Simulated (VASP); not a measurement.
# TePb (CsCl type) (Pm-3m) in VASP: further runs

Runs on TePb (CsCl type). Level: PBE. Tasks: relaxation of cell and atoms.

Everything below comes from runs of VASP 6.6.1. Logs are shortened: lines on timing, memory, paths and dates and some standing lists are left out, and cuts for length are marked.

**1. The cell of the first run**

It takes space group Pm-3m (No. 221, cubic). Conventional cell: a = 3.805 Å, b = 3.805 Å, c = 3.805 Å, α = 90.00°, β = 90.00°, γ = 90.00°. Pb (site symmetry m-3m) has 8 Te at 3.30 Å and 6 Pb at 3.80 Å within 4.3 Å. Te (site symmetry m-3m) has 8 Pb at 3.30 Å and 6 Te at 3.80 Å within 4.3 Å.

**2. Relaxation of cell and atoms, PBE, target pressure 8.2 GPa, at which the enthalpy is minimised**

INCAR reads:

```
SYSTEM = TePb
PREC = Accurate ; ENCUT = 600
EDIFF = 1E-6 ; ISMEAR = -1
SIGMA = 0.1 ; LREAL = .FALSE.
LASPH = .TRUE. ; NELM = 100
ALGO = Normal ; ISIF = 3
LWAVE = .FALSE. ; LCHARG = .FALSE.
GGA = PE ; IBRION = 2
NSW = 32 ; EDIFFG = -0.005
PSTRESS = 82.0
```

KPOINTS reads:

```
regular mesh
0
G
  11 11 11
  0 0 0
```

POSCAR reads:

```
TePb
1.0
    3.8047419538      0.0000000000      0.0000000000
    0.0000000000      3.8047419538      0.0000000000
    0.0000000000      0.0000000000      3.8047419538
Pb Te
1 1
Direct
    0.0000000000      0.0000000000      0.0000000000
    0.5000000000      0.5000000000      0.5000000000
```

Potentials or basis: VASP PAW PBE potentials, release 64 (Pb_d, Te).

Command:

```
cat potpaw_PBE.64/Pb_d/POTCAR potpaw_PBE.64/Te/POTCAR > POTCAR
mpirun -np 1 vasp_std > vasp.out
```

OUTCAR:

```text
SYSTEM = TePb
   PREC = Accurate
   ENCUT = 600
   EDIFF = 1E-6
   ISMEAR = -1
   LREAL = .FALSE.
   LASPH = .TRUE.
   NELM = 100
   ISIF = 3
   GGA = PE
   IBRION = 2
   NSW = 32
   EDIFFG = -0.005
   PSTRESS = 82.0

 ion  position               nearest neighbor table
   1  0.000  0.000  0.000-   2 3.30   2 3.30   2 3.30   2 3.30   2 3.30   2 3.30   2 3.30   2 3.30

   2  0.500  0.500  0.500-   1 3.30   1 3.30   1 3.30   1 3.30   1 3.30   1 3.30   1 3.30   1 3.30

  LATTYP: Found a simple cubic cell.
 ALAT       =     3.8047419538

  Lattice vectors:

 A1 = (   3.8047419538,   0.0000000000,   0.0000000000)
 A2 = (   0.0000000000,   3.8047419538,   0.0000000000)
 A3 = (   0.0000000000,   0.0000000000,   3.8047419538)

Analysis of symmetry for initial positions (statically):
=====================================================================
 Subroutine PRICEL returns:
 Original cell was already a primitive cell.

 Routine SETGRP: Setting up the symmetry group for a
 simple cubic supercell.

 Subroutine GETGRP returns: Found 48 space group operations
 (whereof 48 operations were pure point group operations)
 out of a pool of 48 trial point group operations.

The static configuration has the point symmetry O_h .

Analysis of symmetry for dynamics (positions and initial velocities):
=====================================================================
 Subroutine PRICEL returns:
 Original cell was already a primitive cell.

 Routine SETGRP: Setting up the symmetry group for a
 simple cubic supercell.

 Subroutine GETGRP returns: Found 48 space group operations
 (whereof 48 operations were pure point group operations)
 out of a pool of 48 trial point group operations.

The dynamic configuration has the point symmetry O_h .

 Subroutine INISYM returns: Found 48 space group operations
 (whereof 48 operations are pure point group operations),
 and found     1 'primitive' translations

----------------------------------------------------------------------------------------

                                     Primitive cell

  volume of cell :      55.0777

  direct lattice vectors                    reciprocal lattice vectors
[... 94 lines left out ...]
   ISYM   =      2    0-nonsym 1-usesym 2-fastsym
   POTIM  = 0.5000    time-step for ionic-motion
   TEBEG  =    0.0;   TEEND  =   0.0 temperature during run
   PSTRESS=   82.0 pullay stress
   NELECT =      20.0000    total number of electrons
   NUPDOWN=      -1.0000    fix difference up-down
   EMIN   =  10.00;   EMAX   =-10.00  energy-range for DOS
   EFERMI =   0.00;   METHOD = LEGACY
   ISMEAR =    -1;   SIGMA  =   0.10  broadening in eV -4-tet -1-fermi 0-gaus
   EFERMI_NEDOS =   21; number of points for ismear=-14 and -15
   IALGO  =     38    algorithm
   IMIX   =      4    mixing-type and parameters
     AMIX     =   0.40;   BMIX     =  1.00
     AMIX_MAG =   1.60;   BMIX_MAG =  1.00
  volume/ion in A,a.u.               =      27.54       185.84
  Fermi-wavevector in a.u.,A,eV,Ry     =   1.167955  2.207116 18.559979  1.364120
  Thomas-Fermi vector in A             =   2.304449
   LORBIT       =      0    0 simple, 1 ext, 2 COOP (PROOUT), +10 PAW based schemes
   GGA     = PE    functional components
   LHFCALC =     F    Hartree Fock is set to
   AEXX    =    0.0000 exact exchange contribution
   IVDW    =     0    specifies the selected vdW correction
   LEPSILON=     F    determine dielectric tensor
   LRPA    =     F    only Hartree local field effects (RPA)
 conjugate gradient relaxation of ions
 non-spin polarized calculation
  energy-cutoff  :      600.00
  volume of cell :       55.08
 maximum number of plane-waves:      1857
   NGX = 15   NGY = 15   NGZ = 15

 number of electron      20.0000005 magnetization

 Free energy of the ion-electron system (eV)
  ---------------------------------------------------
  ext. energy  EPLUGINS =         0.00000000
  ---------------------------------------------------
  free energy    TOTEN  =        -6.88804353 eV

  energy without entropy =       -6.84540682  energy(sigma->0) =       -6.86672518

 E-fermi :   8.1639     XC(G=0): -10.4001

 val. band max:        8.1338531932   @ k =   0.2727   0.1818   0.0909
 cond. band min:       8.2255162635   @ k =   0.2727   0.0909   0.0909
 fundamental gap:      0.0916630703
 Fermi energy:         8.1639096982

 k-point     1 :       0.0000    0.0000    0.0000
  band No.  band energies     occupation
      1      -8.8879      2.00000
      2      -8.8879      2.00000
      3      -8.7541      2.00000
      4      -8.7541      2.00000
      5      -8.7541      2.00000
      6      -5.0220      2.00000
      7       1.9674      2.00000
      8       6.2960      2.00000
      9       6.2960      2.00000
     10       6.2960      2.00000
     11      12.0130      0.00000
     12      12.0130      0.00000
     13      14.5528      0.00000
     14      14.5528      0.00000
[... 377 lines left out ...]
      1      -8.8698      2.00000
      2      -8.8160      2.00000
      3      -8.7889      2.00000
      4      -8.7849      2.00000
      5      -8.7592      2.00000
      6      -4.1639      2.00000
      7       0.2589      2.00000
      8       5.4627      2.00000
      9       6.6163      2.00000
     10       8.2255      0.70135
     11      10.3919      0.00000
     12      11.9091      0.00000
     13      13.1713      0.00000
     14      13.2989      0.00000

 [... further k-points ...]

------------------------ aborting loop because EDIFF is reached ----------------------------------------

  FORCE on cell =-STRESS in cart. coord.  units (eV):
  Direction    XX          YY          ZZ          XY          YZ          ZX
  --------------------------------------------------------------------------------------
  -------------------------------------------------------------------------------------
  Total        2.8093127      2.8093127      2.8093127     -0.0000000     -0.0000000      0.0000000
  in kB       81.7212588     81.7212588     81.7212588     -0.0000000     -0.0000000      0.0000000
  external PRESSURE =      -0.2787412 kB  Pullay stress =      82.0000000 kB

 VOLUME and BASIS-vectors are now :
 -----------------------------------------------------------------------------
  energy-cutoff  :      600.00
  volume of cell :       55.08
      direct lattice vectors                 reciprocal lattice vectors
     3.804741954  0.000000000  0.000000000     0.262829914  0.000000000  0.000000000
     0.000000000  3.804741954  0.000000000     0.000000000  0.262829914  0.000000000
     0.000000000  0.000000000  3.804741954     0.000000000  0.000000000  0.262829914

 POSITION                                       TOTAL-FORCE (eV/Angst)
 -----------------------------------------------------------------------------------
      0.00000      0.00000      0.00000         0.000000      0.000000      0.000000
      1.90237      1.90237      1.90237         0.000000      0.000000      0.000000
 -----------------------------------------------------------------------------------
    total drift:                                0.000000     -0.000000     -0.000000

  FREE ENERGIE OF THE ION-ELECTRON SYSTEM (eV)
  ---------------------------------------------------
  free  energy   TOTEN  =        -6.8880435335 eV

  energy  without entropy=       -6.8454068213  energy(sigma->0) =       -6.86672518

  enthalpy is  TOTEN    =        -4.0691485822 eV   P V=        2.8188949514

 reached required accuracy - stopping structural energy minimisation
```

Run time: 42 s. Hardware: 1 thread of Intel Xeon Platinum 8259CL at 2.50GHz (Skylake/Cascade Lake), shared host; peak memory 0.21 GiB.

What came out:

| Quantity | Value |
| --- | --- |
| Free energy | -6.8880 eV |
| Pressure after relaxing | 8.2 GPa |
| Band gap on the k mesh | zero (bands 10 and 11 overlap by 1.52 eV) |

Final structure:
```
CELL_PARAMETERS angstrom
3.80474 0.00000 0.00000
0.00000 3.80474 0.00000
0.00000 0.00000 3.80474
ATOMIC_POSITIONS crystal
Pb 0.00000 0.00000 0.00000
Te 0.50000 0.50000 0.50000
```

Caveat: the relaxation stopped at its first step, so nothing moved; the cell is relaxed towards a set pressure, so the run minimises the enthalpy, not the energy; spin-orbit coupling is left out, which moves the levels of the heavy elements.

**3. Relaxation of cell and atoms, PBE, target pressure 8.2 GPa, at which the enthalpy is minimised**

This run uses another cell than the first one, of 28.86 Å³/atom.

INCAR reads:

```
SYSTEM = TePb
ALGO = Normal
EDIFF = 1E-6
EDIFFG = -0.005
ENCUT = 600
GGA = PE
IBRION = 2
ISIF = 3
ISMEAR = -1
LASPH = .True.
LCHARG = .False.
LREAL = .False.
LWAVE = .False.
NELM = 100
NSW = 60
PREC = Accurate
PSTRESS = 82.0
SIGMA = 0.1
```

KPOINTS reads:

```
k-points
0
Gamma
  11 11 11
  0 0 0
```

POSCAR reads:

```
TePb
1.0
    3.8645531056      0.0000000000      0.0000000000
    0.0000000000      3.8645531056      0.0000000000
    0.0000000000      0.0000000000      3.8645531056
Pb Te
1 1
Direct
    0.0000000000      0.0000000000      0.0000000000
    0.5000000000      0.5000000000      0.5000000000
```

Potentials or basis: VASP PAW PBE potentials, release 64 (Pb_d, Te).

Command:

```
cat potpaw_PBE.64/Pb_d/POTCAR potpaw_PBE.64/Te/POTCAR > POTCAR
mpirun -np 1 vasp_std > vasp.out
```

It took 91 s on 1 thread of Intel Xeon Platinum 8259CL at 2.50GHz (Skylake/Cascade Lake), shared host; peak memory 0.23 GiB.

Results (log left out):

```yaml
Free_energy: -6.8880 eV
Relaxed_volume: 27.54 Å³/atom
Relaxed_cell: a = 3.805 Å, b = 3.805 Å, c = 3.805 Å, α = 90.00°, β = 90.00°, γ = 90.00°
Space_group_after_relaxing_to_0.1_Å: Pm-3m (No. 221)
Energy_change_on_relaxing_the_run_minimises_the_enthalpy: +54.1 meV/atom
Ionic_steps: 3
Pressure_after_relaxing: 8.2 GPa
Band_gap_on_the_k_mesh: zero (bands 10 and 11 overlap by 1.52 eV)
```

Step by step:
| step | energy change (eV) | largest force (eV/Å) | pressure (GPa) | volume (Å³) |
| --- | --- | --- | --- | --- |
| 1 | 0.0000 | 0.0000 | 5.06 | 57.72 |
| 2 | 0.2253 | 0.0000 | 11.04 | 53.11 |
| 3 | 0.1082 | 0.0000 | 8.17 | 55.07 |

Final structure:
```
Pb Te
1.0
     3.80466    0.00000    0.00000
     0.00000    3.80466    0.00000
     0.00000    0.00000    3.80466
Pb Te
1 1
Direct
  0.00000 0.00000 0.00000
  0.50000 0.50000 0.50000
```

Levels at points of the mesh, in eV from the Fermi level:
```tsv
k point	band 8	band 9	band 10	band 11	band 12	band 13
(0.00, 0.00, 0.00)	-1.87	-1.87	-1.87	3.85	3.85	6.39
```

Caveat: the cell is relaxed towards a set pressure, so the run minimises the enthalpy, not the energy; spin-orbit coupling is left out, which moves the levels of the heavy elements.

The gap in the log of VASP goes by the Fermi energy; the results here count the filled bands.